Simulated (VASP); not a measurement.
Input of a VASP 6.6.1 run:

The input INCAR:

```
SYSTEM = Cu
ALGO = Fast
EDIFF = 1E-6
EDIFFG = -0.05
ENCUT = 600
GGA = PS
IBRION = 2
ISIF = 3
ISMEAR = 0
LASPH = .True.
LCHARG = .False.
LREAL = .False.
LWAVE = .False.
NELM = 100
NSW = 80
PREC = Accurate
SIGMA = 0.1
```

Contents of KPOINTS:

```
k-points
0
Gamma
  12 12 12
  0 0 0
```

File POSCAR:

```
Cu
1.0
    1.3459283989      0.7770721234      6.5868449208
   -1.3459283989      0.7770721234      6.5868449208
    0.0000000000     -1.5541442469      6.5868449207
Cu
3
Direct
    0.0000000000      0.0000000000      0.0000000000
    0.7776871195      0.7776871195      0.7776871195
    0.2223128805      0.2223128805      0.2223128805
```

Potentials or basis: VASP PAW PBE potentials, release 64 (Cu).

The run is started by

```console
$ cat potpaw_PBE.64/Cu/POTCAR > POTCAR
$ mpirun -np 1 vasp_std > vasp.out
```

Problem. What does it give for the space group after relaxing (to 0.1 Å)?

Solution. R-3m (No. 166).

Problem. What does it give for the relaxed volume?

Solution. 11.41 Å³/atom.

Problem. Predict the relaxed cell.

Solution. a = 6.345 Å, b = 6.345 Å, c = 6.345 Å, α = 23.00°, β = 23.00°, γ = 23.00°.

Forces on the atoms (eV/Å):
```
Cu   0.000  0.000  0.000
Cu   0.000  0.000 -0.005
Cu   0.000  0.000  0.005
```

Caveat: the volume moved by over 15 % at a fixed basis, so the end points are rough; the PAW data sets were made with another functional, which shifts forces and pressure a little.

Time and hardware: the PBEsol cell relaxation behind this (3 atoms in its input) took 59 min of wall time on one MPI rank of Intel Xeon 6975P-C (Granite Rapids). The host was shared, so the time is rough.
